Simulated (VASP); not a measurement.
Input of a VASP 6.6.1 run:

File INCAR:

```
SYSTEM = AlP3
PREC = Accurate
ENCUT = 500
EDIFF = 1E-6
ISMEAR = 0
SIGMA = 0.1
LREAL = .FALSE.
LASPH = .TRUE.
NELM = 120
ALGO = Normal
ISIF = 2
LWAVE = .FALSE.
LCHARG = .FALSE.
GGA = PE
NBANDS = 17
GGA_COMPAT = .FALSE.
```

File KPOINTS:

```
Automatic mesh
0
G
  10 10 10
  0 0 0
```

File POSCAR:

```
AlP3
1.0
    4.6580014784      0.0000000000      0.0000000000
    0.0000000000      4.6580014784      0.0000000000
    0.0000000000      0.0000000000      4.6580014784
Al P
1 3
Direct
    0.0000000000      0.0000000000      0.0000000000
    0.5000000000      0.0000000000      0.0000000000
    0.0000000000      0.5000000000      0.0000000000
    0.0000000000      0.0000000000      0.5000000000
```

Potentials or basis: VASP PAW PBE potentials, release 64 (Al, P).

The run is started by

```console
$ cat potpaw_PBE.64/Al/POTCAR potpaw_PBE.64/P/POTCAR > POTCAR
$ mpirun -np 1 vasp_std > vasp.out
```

Task: Predict the band gap on the k mesh.

Result: Zero (bands 9 and 10 overlap by 1.07 eV).

Task: Predict the pressure.

Result: 0.0 GPa.

The PBE single point behind this (4 atoms in its input) needed 65 s on one MPI rank of Intel Xeon 8481C. The host was shared, so the time is rough.
